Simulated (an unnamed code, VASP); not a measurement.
TaF in VASP and in the unnamed code

```
Ta F
1.0
     3.24157    0.00000    0.00000
     0.00000    3.24157    0.00000
     0.00000    0.00000    2.66349
Ta F
1 1
Direct
  0.00000 0.00000 0.63017
  0.50000 0.50000 0.63045
```

Alike in both runs: functional PBE; k mesh 6 × 6 × 7; occupations gaussian, width 0.2 eV; no spin polarisation.

The unnamed code relaxed the structure, and its values are those at the end. VASP's run is a single point on that final structure, the one shown.

|  | VASP | unnamed code |
| --- | --- | --- |
| version | VASP 6.6.1 | unnamed code |
| potentials or method | VASP PAW PBE potentials, release 64 (Ta_pv, F) | scalar-relativistic, plane waves, PAW |
| plane-wave cutoff (eV) | 600 | 420 |
| valence electrons in the cell | 18 | 20 |

|  | VASP | unnamed code | unnamed code less VASP |
| --- | --- | --- | --- |
| gap on the k mesh at the Fermi level (eV) | none | none | - |
| pressure (GPa) | -0.5 | -0.5 | -0.01 |

A gap of «none» marks a metal or a gap that the smearing closes. VASP's potentials hold 18 valence electrons a cell and the unnamed code's 20, so a difference there can come from the potentials and not from the codes.

Spin-orbit coupling is off throughout.

Cost of the runs:

- unnamed code: 12 s of wall time on 1 thread of an Arm Neoverse V2, started by `dft run input.yaml --threads 1 --pin off --max-ram 2560MiB --backend cpu --events-out ev --progress --plain --runs-dir out`.

Each time is that of a single run on a host shared with other jobs, which can slow it. The unnamed code's time covers its whole relaxation, of 6 steps. The unnamed code was a development build. These times show the scale of the cost.
